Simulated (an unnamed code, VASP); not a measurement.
**LuH2 in VASP and in the unnamed code**

```
CELL_PARAMETERS angstrom
0.00000 2.51650 2.51650
2.51650 0.00000 2.51650
2.51650 2.51650 0.00000
ATOMIC_POSITIONS crystal
Lu 0.00000 0.00000 0.00000
H 0.25000 0.25000 0.25000
H 0.75000 0.75000 0.75000
```

Alike in both runs: task relaxation of cell and atoms; functional PBEsol; k mesh 14 × 14 × 14; occupations gaussian, width 0.3 eV; no spin polarisation.

```csv
,VASP,unnamed code
version,VASP 6.6.1,unnamed code
potentials or method,"VASP PAW PBE potentials, release 64 (Lu, H)","scalar-relativistic, plane waves, PAW"
plane-wave cutoff (eV),600,420
valence electrons in the cell,27,27
```

VASP gave:

```
gap on the k mesh at the Fermi level, each at its own relaxed structure (eV)  : none
relaxed volume (Å³/atom)                                                      : 10.21
relaxed length of the cell vector where the two differ most in proportion (Å) : 3.512
```

Problem. Which values does the unnamed code return?

Solution. gap on the k mesh at the Fermi level, each at its own relaxed structure (eV): none; relaxed volume (Å³/atom): 10.16; relaxed length of the cell vector where the two differ most in proportion (Å): 3.506.

VASP's potentials were made for PBE, not for PBEsol. A gap of «none» marks a metal or a gap that the smearing closes.

Spin-orbit coupling is off throughout.

Time and hardware:

|  | VASP | unnamed code |
| --- | --- | --- |
| wall time | not given | 14 s |
| run on | 1 core | 1 thread |
| processor | Intel Xeon Platinum 8259CL (Skylake/Cascade Lake) | Intel Xeon 6975P-C (Granite Rapids) |
| launch command | `mpirun -np 1 vasp_std > vasp.out` | `dft run input.yaml --threads 1 --pin off --max-ram 3072MiB --backend cpu --events-out ev --progress --plain --runs-dir out` |

Each run was timed once on a shared host, so it is rough. The unnamed code's time covers its whole relaxation, of 7 steps. The unnamed code was a development build. These times show the scale of the cost.
